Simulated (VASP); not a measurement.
# CuTe (P1) in VASP: notebook

CuTe is run at these levels: LDA; tasks: single point.

Everything below comes from runs of VASP 6.6.1. Logs are shortened: lines on timing, memory, paths and dates and some standing lists are left out, and cuts for length are marked.

## (1) The cell of the first run

The typed cell holds 4 atoms: a = 3.155 Å, b = 4.092 Å, c = 6.956 Å, α = 90.00°, β = 90.00°, γ = 90.00°.

## (2) Single point, LDA

INCAR reads:

```
SYSTEM = CuTe
  PREC = Accurate
  ENCUT = 520
  EDIFF = 1E-6
  ISMEAR = -1
  SIGMA = 0.08
  LREAL = .FALSE.
  LASPH = .TRUE.
  NELM = 80
  ALGO = Normal
  ISIF = 2
  LWAVE = .FALSE.
  LCHARG = .TRUE.
  GGA = CA
  LELF = .TRUE.
  LVHAR = .TRUE.
  NBANDS = 25
```

KPOINTS reads:

```
regular mesh
0
G
  6 5 3
  0 0 0
```

POSCAR reads:

```
CuTe
1.0
    3.1550000000      0.0000000000      0.0000000000
    0.0000000000      4.0920000000      0.0000000000
    0.0000000000      0.0000000000      6.9560000000
Cu Te
2 2
Direct
    0.0017309033      0.4999914467      0.4520621047
    0.5082408875      0.0047920332      0.5437259919
    0.0086519810     -0.0097470674      0.2266263657
    0.4863819334      0.5073648583      0.7754712478
```

Potentials or basis: VASP PAW LDA potentials, release 64 (Cu, Te).

Command:

```bash
cat potpaw_LDA.64/Cu/POTCAR potpaw_LDA.64/Te/POTCAR > POTCAR
mpirun -np 1 vasp_std > vasp.out
```

OUTCAR:

```text
SYSTEM = CuTe
   PREC = Accurate
   ENCUT = 520
   EDIFF = 1E-6
   ISMEAR = -1
   LREAL = .FALSE.
   LASPH = .TRUE.
   NELM = 80
   ISIF = 2
   GGA = CA

 ion  position               nearest neighbor table
   1  0.002  0.500  0.452-   3 2.55   3 2.61   2 2.63   2 2.66   2 2.66   2 2.69   4 2.72   4 2.78

   2  0.508  0.005  0.544-   4 2.60   4 2.61   1 2.63   1 2.66   1 2.66   1 2.69   3 2.71   3 2.71

   3  0.009  0.990  0.227-   1 2.55   1 2.61   2 2.71   2 2.71
   4  0.486  0.507  0.775-   2 2.60   2 2.61   1 2.72   1 2.78

  LATTYP: Found a simple orthorhombic cell.
 ALAT       =     3.1550000000
 B/A-ratio  =     1.2969889065
 C/A-ratio  =     2.2047543582

  Lattice vectors:

 A1 = (   3.1550000000,   0.0000000000,   0.0000000000)
 A2 = (   0.0000000000,   4.0920000000,   0.0000000000)
 A3 = (   0.0000000000,   0.0000000000,   6.9560000000)

Analysis of symmetry for initial positions (statically):
=====================================================================
 Subroutine PRICEL returns:
 Original cell was already a primitive cell.

 Routine SETGRP: Setting up the symmetry group for a
 simple orthorhombic supercell.

 Subroutine GETGRP returns: Found  1 space group operations
 (whereof  1 operations were pure point group operations)
 out of a pool of  8 trial point group operations.

The static configuration has the point symmetry C_1 .

Analysis of symmetry for dynamics (positions and initial velocities):
=====================================================================
 Subroutine PRICEL returns:
 Original cell was already a primitive cell.

 Routine SETGRP: Setting up the symmetry group for a
 simple orthorhombic supercell.

 Subroutine GETGRP returns: Found  1 space group operations
 (whereof  1 operations were pure point group operations)
 out of a pool of  8 trial point group operations.

The dynamic configuration has the point symmetry C_1 .

 Subroutine INISYM returns: Found  1 space group operations
 (whereof  1 operations are pure point group operations),
 and found     1 'primitive' translations

----------------------------------------------------------------------------------------

                                     Primitive cell

  volume of cell :      89.8038

  direct lattice vectors                    reciprocal lattice vectors
     3.155000000  0.000000000  0.000000000     0.316957211  0.000000000  0.000000000
     0.000000000  4.092000000  0.000000000     0.000000000  0.244379277  0.000000000
     0.000000000  0.000000000  6.956000000     0.000000000  0.000000000  0.143760782

  length of vectors
     3.155000000  4.092000000  6.956000000     0.316957211  0.244379277  0.143760782

  position of ions in fractional coordinates (direct lattice)
     0.001730903  0.499991447  0.452062105
     0.508240888  0.004792033  0.543725992
     0.008651981  0.990252933  0.226626366
     0.486381933  0.507364858  0.775471248

  ion indices of the primitive-cell ions
   primitive index   ion index
                 1           1
                 2           2
                 3           3
                 4           4

----------------------------------------------------------------------------------------

 KPOINTS: regular mesh

Automatic generation of k-mesh.
 Grid dimensions read from file:
 generate k-points for:    6    5    3

 Generating k-lattice:

  Cartesian coordinates                     Fractional coordinates (reciprocal lattice)
     0.052826202  0.000000000  0.000000000     0.166666667  0.000000000  0.000000000
     0.000000000  0.048875855  0.000000000     0.000000000  0.200000000  0.000000000
     0.000000000  0.000000000  0.047920261     0.000000000  0.000000000  0.333333333

  Length of vectors
     0.052826202  0.048875855  0.047920261

  Shift w.r.t. Gamma in fractional coordinates (k-lattice)
     0.000000000  0.000000000  0.000000000

 Subroutine IBZKPT returns following result:
 ===========================================

 Found     46 irreducible k-points:

 Following reciprocal coordinates:
            Coordinates               Weight
  0.000000  0.000000  0.000000      1.000000
  0.166667  0.000000  0.000000      2.000000
  0.333333  0.000000  0.000000      2.000000
  0.500000  0.000000  0.000000      1.000000
  0.000000  0.200000  0.000000      2.000000
  0.166667  0.200000  0.000000      2.000000
[... 16 lines left out ...]
  0.000000  0.200000  0.333333      2.000000
  0.000000  0.200000 -0.333333      2.000000
 [... further k-points ...]
   k-points           NKPTS =     46   k-points in BZ     NKDIM =     46   number of bands    NBANDS=     25
   number of dos      NEDOS =    301   number of ions     NIONS =      4
   total plane-waves  NPLWV =  38880
   dimension x,y,z NGX =    24 NGY =   30 NGZ =   54
   dimension x,y,z NGXF=    48 NGYF=   60 NGZF=  108
   ions per type =               2   2
   NGX,Y,Z   is equivalent  to a cutoff of  12.65, 12.19, 12.91 a.u.
   NGXF,Y,Z  is equivalent  to a cutoff of  25.29, 24.38, 25.81 a.u.
 SYSTEM =  CuTe
   PREC   = accura    normal or accurate (medium, high low for compatibility)
   ISTART =      0    job   : 0-new  1-cont  2-samecut
   ICHARG =      2    charge: 1-file 2-atom 10-const
   ISPIN  =      1    spin polarized calculation?
   LNONCOLLINEAR =      F non collinear calculations
   LSORBIT =      F    spin-orbit coupling
   LASPH  =      T    aspherical Exc in radial PAW
   ENCUT  =  520.0 eV  38.22 Ry    6.18 a.u.   5.87  7.61 12.93*2*pi/ulx,y,z
   NELM   =     80;   NELMIN=  2; NELMDL= -5     # of ELM steps
   EDIFF  = 0.1E-05   stopping-criterion for ELM
   LREAL  =      F    real-space projection
   EDIFFG = 0.1E-04   stopping-criterion for IOM
   NSW    =      0    number of steps for IOM
   IBRION =     -1    ionic relax: 0-MD 1-quasi-New 2-CG
   NFREE  =      0    steps in history (QN), initial steepest desc. (CG)
   ISIF   =      2    stress and relaxation
   ISYM   =      2    0-nonsym 1-usesym 2-fastsym
   POTIM  = 0.5000    time-step for ionic-motion
   TEBEG  =    0.0;   TEEND  =   0.0 temperature during run
   PSTRESS=    0.0 pullay stress
   NELECT =      34.0000    total number of electrons
   NUPDOWN=      -1.0000    fix difference up-down
   EMIN   =  10.00;   EMAX   =-10.00  energy-range for DOS
   EFERMI =   0.00;   METHOD = LEGACY
   ISMEAR =    -1;   SIGMA  =   0.08  broadening in eV -4-tet -1-fermi 0-gaus
   EFERMI_NEDOS =   21; number of points for ismear=-14 and -15
   IALGO  =     38    algorithm
   IMIX   =      4    mixing-type and parameters
     AMIX     =   0.40;   BMIX     =  1.00
     AMIX_MAG =   1.60;   BMIX_MAG =  1.00
  volume/ion in A,a.u.               =      22.45       151.51
  Fermi-wavevector in a.u.,A,eV,Ry     =   1.184322  2.238043 19.083769  1.402617
  Thomas-Fermi vector in A             =   2.320538
   LORBIT       =      0    0 simple, 1 ext, 2 COOP (PROOUT), +10 PAW based schemes
   GGA     = CA    functional components
   LHFCALC =     F    Hartree Fock is set to
   AEXX    =    0.0000 exact exchange contribution
   IVDW    =     0    specifies the selected vdW correction
   LEPSILON=     F    determine dielectric tensor
   LRPA    =     F    only Hartree local field effects (RPA)
 non-spin polarized calculation
  energy-cutoff  :      520.00
  volume of cell :       89.80
 maximum number of plane-waves:      2435
   NGX = 11   NGY = 15   NGZ = 25

 number of electron      33.9999991 magnetization

 Free energy of the ion-electron system (eV)
  ---------------------------------------------------
  ext. energy  EPLUGINS =         0.00000000
  ---------------------------------------------------
  free energy    TOTEN  =       -17.03917404 eV

  energy without entropy =      -17.01415069  energy(sigma->0) =      -17.02666236

 E-fermi :   6.3830     XC(G=0): -10.3579

 val. band max:        6.3154017866   @ k =   0.1667   0.0000   0.3333
 cond. band min:       6.5716595189   @ k =   0.1667  -0.4000   0.0000
 fundamental gap:      0.2562577322
 Fermi energy:         6.3829841943

 k-point     1 :       0.0000    0.0000    0.0000
  band No.  band energies     occupation
      1      -6.8165      2.00000
      2      -5.8151      2.00000
      3      -0.2164      2.00000
      4       2.1029      2.00000
      5       2.1359      2.00000
      6       2.9381      2.00000
[... 17 lines left out ...]
     24      13.9891      0.00000
     25      14.6378      0.00000

 k-point     2 :       0.1667    0.0000    0.0000
  band No.  band energies     occupation
      1      -6.4488      2.00000
      2      -5.4918      2.00000
      3       0.1644      2.00000
      4       2.1914      2.00000
      5       2.2519      2.00000
      6       2.9490      2.00000
[... 17 lines left out ...]
     24      14.1805      0.00000
     25      16.2078      0.00000

 k-point     3 :       0.3333    0.0000    0.0000
  band No.  band energies     occupation
      1      -5.4420      2.00000
      2      -4.6913      2.00000
      3       1.1466      2.00000
      4       1.6074      2.00000
      5       2.0025      2.00000
      6       2.4016      2.00000
[... 17 lines left out ...]
     24      14.1924      0.00000
     25      14.2042      0.00000

 k-point     4 :       0.5000    0.0000    0.0000
  band No.  band energies     occupation
      1      -4.4538      2.00000
      2      -4.3535      2.00000
      3       0.5447      2.00000
      4       0.6566      2.00000
      5       2.1121      2.00000
      6       2.1613      2.00000
[... 17 lines left out ...]
     24      12.5249      0.00000
     25      13.2250      0.00000
[... 477 lines left out ...]
 k-point    22 :       0.5000    0.0000    0.3333
  band No.  band energies     occupation
      1      -4.4387      2.00000
      2      -4.3488      2.00000
      3       0.4021      2.00000
      4       0.5014      2.00000
      5       2.1756      2.00000
      6       2.2178      2.00000
[... 17 lines left out ...]
     24      12.8804      0.00000
     25      13.5685      0.00000

 k-point    23 :       0.0000    0.2000    0.3333
  band No.  band energies     occupation
      1      -6.4512      2.00000
      2      -5.9957      2.00000
      3       0.4386      2.00000
      4       1.4165      2.00000
      5       2.1673      2.00000
      6       2.6517      2.00000
[... 17 lines left out ...]
     24      13.9748      0.00000
     25      14.4316      0.00000

 k-point    24 :       0.0000    0.2000   -0.3333
  band No.  band energies     occupation
      1      -6.4557      2.00000
      2      -5.9896      2.00000
      3       0.4024      2.00000
      4       1.4567      2.00000
      5       2.1341      2.00000
      6       2.6750      2.00000
[... 17 lines left out ...]
     24      14.0028      0.00000
     25      14.4183      0.00000

 [... further k-points ...]

------------------------ aborting loop because EDIFF is reached ----------------------------------------

  FORCE on cell =-STRESS in cart. coord.  units (eV):
  Direction    XX          YY          ZZ          XY          YZ          ZX
  --------------------------------------------------------------------------------------
  -------------------------------------------------------------------------------------
  Total       -1.1186833     -3.0817471     -2.2096389      0.0098253     -0.3745376      0.2433445
  in kB      -19.9582838    -54.9810484    -39.4218803      0.1752926     -6.6820766      4.3414774
  external PRESSURE =     -38.1204042 kB  Pullay stress =       0.0000000 kB

 VOLUME and BASIS-vectors are now :
 -----------------------------------------------------------------------------
  energy-cutoff  :      520.00
  volume of cell :       89.80
      direct lattice vectors                 reciprocal lattice vectors
     3.155000000  0.000000000  0.000000000     0.316957211  0.000000000  0.000000000
     0.000000000  4.092000000  0.000000000     0.000000000  0.244379277  0.000000000
     0.000000000  0.000000000  6.956000000     0.000000000  0.000000000  0.143760782

 POSITION                                       TOTAL-FORCE (eV/Angst)
 -----------------------------------------------------------------------------------
      0.00546      2.04596      3.14454         0.010077     -0.111906      0.244606
      1.60350      0.01961      3.78216        -0.053026      0.004091     -0.054600
      0.02730      4.05212      1.57641        -0.057188      0.177151      0.312436
      1.53453      2.07614      5.39418         0.100137     -0.069336     -0.502442
 -----------------------------------------------------------------------------------
    total drift:                               -0.001001      0.001213     -0.001145

  FREE ENERGIE OF THE ION-ELECTRON SYSTEM (eV)
  ---------------------------------------------------
  free  energy   TOTEN  =       -17.0391740353 eV

  energy  without entropy=      -17.0141506877  energy(sigma->0) =      -17.02666236
```

Wall time 2.4 min (1 thread of AMD EPYC 7R13 (Zen 3), shared host); peak memory 0.19 GiB.

What came out:

```
Free energy            : -17.0392 eV
Pressure               : -3.8 GPa
Largest force          : 0.517 eV/Å
Band gap on the k mesh : zero (bands 17 and 18 overlap by 4.10 eV)
```

Forces on the atoms (eV/Å):
```
Cu   0.010 -0.112  0.245
Cu  -0.053  0.004 -0.055
Te  -0.057  0.177  0.312
Te   0.100 -0.069 -0.502
```

Stress tensor (GPa, compression positive):
```
-2.00  0.02  0.43
 0.02 -5.50 -0.67
 0.43 -0.67 -3.94
```

Levels at points of the mesh, in eV from the Fermi level:
```
           k point  band 13  band 14  band 15  band 16  band 17  band 18  band 19  band 20  band 21  band 22
(0.00, 0.00, 0.00)    -2.34    -1.96    -0.94     0.21     1.52     1.72     2.37     3.11     3.75     5.02
(0.50, 0.00, 0.00)    -2.45    -2.42    -1.45    -1.31     0.43     0.46     3.15     3.38     4.99     5.06
```

Caveat: the cell stands under tension; spin-orbit coupling is left out, which moves the levels of the heavy elements.

[end of part 1 of 2]

The gap in the log of VASP goes by the Fermi energy; the results here count the filled bands.